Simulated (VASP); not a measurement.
# CoO (Pm-3m) in VASP: a series of runs

Runs on CoO. Level: PBE+U. Tasks: single point, relaxation of cell and atoms.

Program: VASP 6.6.1. These are calculated values, not measurements. Logs are shortened: lines on timing, memory, paths and dates and some standing lists are left out, and cuts for length are marked.

### Step 1. The cell of the first run

The structure is cubic, space group Pm-3m (No. 221). The conventional cell has a = 2.564 Å, b = 2.564 Å, c = 2.564 Å, α = 90.00°, β = 90.00°, γ = 90.00°. Co (site symmetry m-3m) has 8 O at 2.22 Å and 6 Co at 2.56 Å within 2.9 Å. Within 2.9 Å of O (site symmetry m-3m) lie 8 Co at 2.22 Å and 6 O at 2.56 Å.

### Step 2. Single point, PBE+U

Input file INCAR:

```
SYSTEM = CoO
ALGO = Normal ; EDIFF = 1E-6
ENCUT = 520 ; GGA = PE
ISIF = 2 ; ISMEAR = 0
LASPH = .True. ; LCHARG = .False.
LDAU = .True. ; LDAUJ = 0 0
LDAUL = 2 -1 ; LDAUPRINT = 1
LDAUTYPE = 2 ; LDAUU = 3.32 0
LMAXMIX = 4 ; LREAL = .False.
LWAVE = .False. ; NBANDS = 14
NELM = 150 ; PREC = Accurate
SIGMA = 0.02
```

Input file KPOINTS:

```
k-points
0
Gamma
  10 10 10
  0 0 0
```

Input file POSCAR:

```
CoO
1.0
    2.5638044542      0.0000000000      0.0000000000
    0.0000000000      2.5638044542      0.0000000000
    0.0000000000      0.0000000000      2.5638044542
Co O
1 1
Direct
    0.0000000000      0.0000000000      0.0000000000
    0.5000000000      0.5000000000      0.5000000000
```

Potentials or basis: VASP PAW PBE potentials, release 64 (Co, O).

Started as:

```console
$ cat potpaw_PBE.64/Co/POTCAR potpaw_PBE.64/O/POTCAR > POTCAR
$ mpirun -np 1 vasp_std > vasp.out
```

OUTCAR:

```text
SYSTEM = CoO
   EDIFF = 1E-6
   ENCUT = 520
   GGA = PE
   ISIF = 2
   ISMEAR = 0
   LASPH = .True.
   LREAL = .False.
   NELM = 150
   PREC = Accurate

 ion  position               nearest neighbor table
   1  0.000  0.000  0.000-   2 2.22   2 2.22   2 2.22   2 2.22   2 2.22   2 2.22   2 2.22   2 2.22

   2  0.500  0.500  0.500-   1 2.22   1 2.22   1 2.22   1 2.22   1 2.22   1 2.22   1 2.22   1 2.22

  LATTYP: Found a simple cubic cell.
 ALAT       =     2.5638044542

  Lattice vectors:

 A1 = (   2.5638044542,   0.0000000000,   0.0000000000)
 A2 = (   0.0000000000,   2.5638044542,   0.0000000000)
 A3 = (   0.0000000000,   0.0000000000,   2.5638044542)

Analysis of symmetry for initial positions (statically):
=====================================================================
 Subroutine PRICEL returns:
 Original cell was already a primitive cell.

 Routine SETGRP: Setting up the symmetry group for a
 simple cubic supercell.

 Subroutine GETGRP returns: Found 48 space group operations
 (whereof 48 operations were pure point group operations)
 out of a pool of 48 trial point group operations.

The static configuration has the point symmetry O_h .

Analysis of symmetry for dynamics (positions and initial velocities):
=====================================================================
 Subroutine PRICEL returns:
 Original cell was already a primitive cell.

 Routine SETGRP: Setting up the symmetry group for a
 simple cubic supercell.

 Subroutine GETGRP returns: Found 48 space group operations
 (whereof 48 operations were pure point group operations)
 out of a pool of 48 trial point group operations.

The dynamic configuration has the point symmetry O_h .

 Subroutine INISYM returns: Found 48 space group operations
 (whereof 48 operations are pure point group operations),
 and found     1 'primitive' translations

----------------------------------------------------------------------------------------

                                     Primitive cell

  volume of cell :      16.8521

[... 150 lines left out ...]

 occupancies and eigenvectors

  o =  0.6252  v =  1.0000  0.0000  0.0000  0.0000  0.0000  0.0000  0.0000  0.0000  0.0000  0.0000      0.0000  0.0000  0.0000  0.0000  0.0000  0.0000  0.0000  0.0000  0.0000  0.0000
  o =  0.6252  v =  0.0000  0.0000  0.0000  0.0000  0.0000  1.0000  0.0000  0.0000  0.0000  0.0000      0.0000  0.0000  0.0000  0.0000  0.0000  0.0000  0.0000  0.0000  0.0000  0.0000
  o =  0.6252  v =  0.0000 -0.9465 -0.0000  0.3228 -0.0000  0.0000  0.0000  0.0000  0.0000  0.0000      0.0000  0.0000  0.0000  0.0000  0.0000  0.0000  0.0000  0.0000  0.0000  0.0000
  o =  0.6252  v =  0.0000  0.0000  0.0000  0.0000  0.0000  0.0000 -0.9465 -0.0000  0.3228 -0.0000      0.0000  0.0000  0.0000  0.0000  0.0000  0.0000  0.0000  0.0000  0.0000  0.0000
  o =  0.6252  v =  0.0000  0.0000  0.0000  0.0000  0.0000  0.0000 -0.3228 -0.0000 -0.9465  0.0000      0.0000  0.0000  0.0000  0.0000  0.0000  0.0000  0.0000  0.0000  0.0000  0.0000
  o =  0.6252  v =  0.0000 -0.3228 -0.0000 -0.9465  0.0000  0.0000  0.0000  0.0000  0.0000  0.0000      0.0000  0.0000  0.0000  0.0000  0.0000  0.0000  0.0000  0.0000  0.0000  0.0000
  o =  0.9302  v =  0.0000  0.0000  0.0000  0.0000  0.0000  0.0000  0.0000 -1.0000  0.0000 -0.0010      0.0000  0.0000  0.0000  0.0000  0.0000  0.0000  0.0000  0.0000  0.0000  0.0000
  o =  0.9302  v =  0.0000  0.0000 -1.0000  0.0000 -0.0010  0.0000  0.0000  0.0000  0.0000  0.0000      0.0000  0.0000  0.0000  0.0000  0.0000  0.0000  0.0000  0.0000  0.0000  0.0000
  o =  0.9302  v =  0.0000  0.0000  0.0000  0.0000  0.0000  0.0000  0.0000  0.0010 -0.0000 -1.0000      0.0000  0.0000  0.0000  0.0000  0.0000  0.0000  0.0000  0.0000  0.0000  0.0000
  o =  0.9302  v =  0.0000  0.0000  0.0010 -0.0000 -1.0000  0.0000  0.0000  0.0000  0.0000  0.0000      0.0000  0.0000  0.0000  0.0000  0.0000  0.0000  0.0000  0.0000  0.0000  0.0000

 number of electron      15.0000023 magnetization

 Free energy of the ion-electron system (eV)
  ---------------------------------------------------
  ext. energy  EPLUGINS =         0.00000000
  ---------------------------------------------------
  free energy    TOTEN  =        -8.85296282 eV

  energy without entropy =       -8.85248445  energy(sigma->0) =       -8.85272363

 E-fermi :   9.1046     XC(G=0): -13.3506

 val. band max:        9.0918121327   @ k =   0.5000   0.0000   0.0000
 cond. band min:       9.1094959013   @ k =   0.4000   0.2000   0.0000
 fundamental gap:      0.0176837686
 Fermi energy:         9.1046096474

 k-point     1 :       0.0000    0.0000    0.0000
  band No.  band energies     occupation
      1     -11.7085      2.00000
      2       5.4030      2.00000
      3       5.4030      2.00000
      4       6.1241      2.00000
      5       6.1241      2.00000
      6       6.1241      2.00000
      7       8.9895      2.00000
      8       8.9895      2.00000
      9       8.9895      2.00000
     10      10.9408      0.00000
     11      24.9909      0.00000
     12      24.9909      0.00000
     13      30.8192      0.00000
     14      30.8192      0.00000
[... 377 lines left out ...]
      1     -10.7284      2.00000
      2       1.9731      2.00000
      3       4.8471      2.00000
      4       5.2040      2.00000
      5       6.1495      2.00000
      6       7.7252      2.00000
      7       8.8166      2.00000
      8       9.3680      0.00000
      9       9.8363      0.00000
     10      14.8117      0.00000
     11      21.5463      0.00000
     12      25.0363      0.00000
     13      28.5333      0.00000
     14      28.7106      0.00000

 [... further k-points ...]
[... 5 lines left out ...]
  --------------------------------------------------------------------------------------
  -------------------------------------------------------------------------------------
  Total       -0.5319512     -0.5319512     -0.5319512      0.0000000      0.0000000      0.0000000
  in kB      -50.5740463    -50.5740463    -50.5740463      0.0000000      0.0000000      0.0000000
  external PRESSURE =     -50.5740463 kB  Pullay stress =       0.0000000 kB

 VOLUME and BASIS-vectors are now :
 -----------------------------------------------------------------------------
  energy-cutoff  :      520.00
  volume of cell :       16.85
      direct lattice vectors                 reciprocal lattice vectors
     2.563804454  0.000000000  0.000000000     0.390045348  0.000000000  0.000000000
     0.000000000  2.563804454  0.000000000     0.000000000  0.390045348  0.000000000
     0.000000000  0.000000000  2.563804454     0.000000000  0.000000000  0.390045348

 POSITION                                       TOTAL-FORCE (eV/Angst)
 -----------------------------------------------------------------------------------
      0.00000      0.00000      0.00000         0.000000      0.000000      0.000000
      1.28190      1.28190      1.28190         0.000000      0.000000      0.000000
 -----------------------------------------------------------------------------------
    total drift:                                0.000000      0.000000      0.000000

  FREE ENERGIE OF THE ION-ELECTRON SYSTEM (eV)
  ---------------------------------------------------
  free  energy   TOTEN  =        -8.8529628212 eV

  energy  without entropy=       -8.8524844476  energy(sigma->0) =       -8.85272363
```

stdout:

```text
POSCAR found type information on POSCAR CoO
 POSCAR found :  2 types and       2 ions
 scaLAPACK will be used
 LDA part: xc-table for (Slater+PW92), standard interpolation
 POSCAR, INCAR and KPOINTS ok, starting setup
 FFT: planning ... GRIDC
 FFT: planning ... GRID_SOFT
 FFT: planning ... GRID
 WAVECAR not read
 entering main loop
```

Wall time 26 s (1 thread of Intel Xeon 8259CL, shared host); peak memory 0.13 GiB.

What came out:

| Item | Value |
| --- | --- |
| Free energy | -8.8530 eV |
| Pressure | -5.1 GPa |
| Band gap on the k mesh | zero (an odd number of electrons rules out a gap without spin polarisation) |

Eigenvalues of the final occupation matrices:
```tsv
site	spin	trace	eigenvalues
site 1 d	1	3.74	0.63 0.63 0.63 0.93 0.93
site 1 d	2	3.74	0.63 0.63 0.63 0.93 0.93
```

Caveat: the cell stands under tension; an odd number of electrons without spin polarisation forces a metal; a magnetic or distorted state may lie lower; the run has no spin polarisation; U without spin polarisation on a metal has little footing. Spin polarisation is off, so any magnetic state and its effect on volume and gap are missing.

### Step 3. Single point, PBE+U

This run uses another cell than the first one, of 9.42 Å³/atom.

Input file INCAR:

```
SYSTEM = CoO
PREC = Accurate
ENCUT = 520
EDIFF = 1E-6
ISMEAR = 0
SIGMA = 0.02
LREAL = .FALSE.
LASPH = .TRUE.
NELM = 150
ALGO = Normal
ISIF = 2
LWAVE = .FALSE.
LCHARG = .TRUE.
LMAXMIX = 4
LDAU = .TRUE.
LDAUTYPE = 2
LDAUL = 2 -1
LDAUU = 3.32 0
LDAUJ = 0 0
LDAUPRINT = 1
GGA = PE
LELF = .TRUE.
LVHAR = .TRUE.
NBANDS = 14
```

Input file KPOINTS:

```
Automatic mesh
0
G
  10 10 10
  0 0 0
```

Input file POSCAR:

```
CoO
1.0
    2.6612513074      0.0000000000      0.0000000000
    0.0000000000      2.6612513074      0.0000000000
    0.0000000000      0.0000000000      2.6612513074
Co O
1 1
Direct
    0.0000000000      0.0000000000      0.0000000000
    0.5000000000      0.5000000000      0.5000000000
```

Potentials or basis: VASP PAW PBE potentials, release 64 (Co, O).

Started as:

```console
$ cat potpaw_PBE.64/Co/POTCAR potpaw_PBE.64/O/POTCAR > POTCAR
$ mpirun -np 1 vasp_std > vasp.out
```

OUTCAR:

```text
SYSTEM = CoO
   PREC = Accurate
   ENCUT = 520
   EDIFF = 1E-6
   ISMEAR = 0
   LREAL = .FALSE.
   LASPH = .TRUE.
   NELM = 150
   ISIF = 2
   GGA = PE

 ion  position               nearest neighbor table
   1  0.000  0.000  0.000-   2 2.30   2 2.30   2 2.30   2 2.30   2 2.30   2 2.30   2 2.30   2 2.30

   2  0.500  0.500  0.500-   1 2.30   1 2.30   1 2.30   1 2.30   1 2.30   1 2.30   1 2.30   1 2.30

  LATTYP: Found a simple cubic cell.
 ALAT       =     2.6612513074

  Lattice vectors:

 A1 = (   2.6612513074,   0.0000000000,   0.0000000000)
 A2 = (   0.0000000000,   2.6612513074,   0.0000000000)
[... 624 lines left out ...]
     11      18.9053      0.00000
     12      22.6015      0.00000
     13      25.6101      0.00000
     14      26.2748      0.00000

 [... further k-points ...]
[... 5 lines left out ...]
  --------------------------------------------------------------------------------------
  -------------------------------------------------------------------------------------
  Total       -2.6108106     -2.6108106     -2.6108106      0.0000000      0.0000000     -0.0000000
  in kB     -221.9362681   -221.9362681   -221.9362681      0.0000000      0.0000000     -0.0000000
  external PRESSURE =    -221.9362681 kB  Pullay stress =       0.0000000 kB

 VOLUME and BASIS-vectors are now :
 -----------------------------------------------------------------------------
  energy-cutoff  :      520.00
  volume of cell :       18.85
      direct lattice vectors                 reciprocal lattice vectors
     2.661251307  0.000000000  0.000000000     0.375763085  0.000000000  0.000000000
     0.000000000  2.661251307  0.000000000     0.000000000  0.375763085  0.000000000
     0.000000000  0.000000000  2.661251307     0.000000000  0.000000000  0.375763085

 POSITION                                       TOTAL-FORCE (eV/Angst)
 -----------------------------------------------------------------------------------
      0.00000      0.00000      0.00000         0.000000      0.000000      0.000000
      1.33063      1.33063      1.33063         0.000000      0.000000      0.000000
 -----------------------------------------------------------------------------------
    total drift:                                0.000000      0.000000      0.000000

  FREE ENERGIE OF THE ION-ELECTRON SYSTEM (eV)
  ---------------------------------------------------
  free  energy   TOTEN  =        -8.6743874867 eV

  energy  without entropy=       -8.6739975886  energy(sigma->0) =       -8.67419254
```

OSZICAR:

```text
N       E                     dE             d eps       ncg     rms          rms(c)
DAV:   1     0.760062909747E+02    0.76006E+02   -0.70383E+03  1654   0.124E+03
DAV:   2    -0.622922820787E+01   -0.82236E+02   -0.72309E+02  1724   0.243E+02
DAV:   3    -0.104896200131E+02   -0.42604E+01   -0.41162E+01  1784   0.636E+01
DAV:   4    -0.105372526646E+02   -0.47633E-01   -0.47575E-01  1854   0.650E+00
DAV:   5    -0.105385579536E+02   -0.13053E-02   -0.13053E-02  1818   0.106E+00    0.113E+01
DAV:   6    -0.133949181070E+02   -0.28564E+01   -0.26061E+01  1962   0.740E+01    0.234E+01
DAV:   7    -0.868079724608E+01    0.47141E+01   -0.21892E+01  1986   0.745E+01    0.427E+00
DAV:   8    -0.850985797099E+01    0.17094E+00   -0.69512E-01  2024   0.127E+01    0.142E+00
DAV:   9    -0.857247341416E+01   -0.62615E-01   -0.10142E-01  1942   0.236E+00    0.118E+00
DAV:  10    -0.866614002776E+01   -0.93667E-01   -0.24623E-01  1636   0.505E+00    0.903E-01
DAV:  11    -0.867532474165E+01   -0.91847E-02   -0.65835E-02  2208   0.373E+00    0.375E-01
DAV:  12    -0.867441491964E+01    0.90982E-03   -0.43046E-03  2100   0.100E+00    0.891E-02
DAV:  13    -0.867399940905E+01    0.41551E-03   -0.11339E-03  1746   0.371E-01    0.751E-02
DAV:  14    -0.867430242316E+01   -0.30301E-03   -0.10177E-03  1740   0.299E-01    0.356E-02
DAV:  15    -0.867437419993E+01   -0.71777E-04   -0.20860E-04  1736   0.139E-01    0.146E-02
DAV:  16    -0.867438569824E+01   -0.11498E-04   -0.10553E-05  1852   0.350E-02    0.507E-03
DAV:  17    -0.867438746614E+01   -0.17679E-05   -0.27326E-06  1260   0.156E-02    0.630E-04
DAV:  18    -0.867438748669E+01   -0.20547E-07   -0.25038E-07   808   0.626E-03
   1 F= -.86743875E+01 E0= -.86741925E+01  d E =-.389898E-03
```

stdout:

```text
POSCAR found type information on POSCAR CoO
 POSCAR found :  2 types and       2 ions
 scaLAPACK will be used
 LDA part: xc-table for (Slater+PW92), standard interpolation
 POSCAR, INCAR and KPOINTS ok, starting setup
 FFT: planning ... GRIDC
 FFT: planning ... GRID_SOFT
 FFT: planning ... GRID
 WAVECAR not read
 entering main loop
```

It took 19 s on 1 thread of Intel Xeon 8259CL, shared host; peak memory 0.13 GiB.

Results:

* Free energy: -8.6744 eV
* Pressure: -22.2 GPa
* Band gap on the k mesh: zero (an odd number of electrons rules out a gap without spin polarisation)

Eigenvalues of the final occupation matrices:
```
    site  spin  trace               eigenvalues
site 1 d     1   3.69  0.61 0.61 0.61 0.93 0.93
site 1 d     2   3.69  0.61 0.61 0.61 0.93 0.93
```

Caveat: the cell stands under tension; an odd number of electrons without spin polarisation forces a metal; a magnetic or distorted state may lie lower; the run has no spin polarisation; U without spin polarisation on a metal has little footing. Spin polarisation is off, so any magnetic state and its effect on volume and gap are missing.

(Part 1 of 2 ends here.)
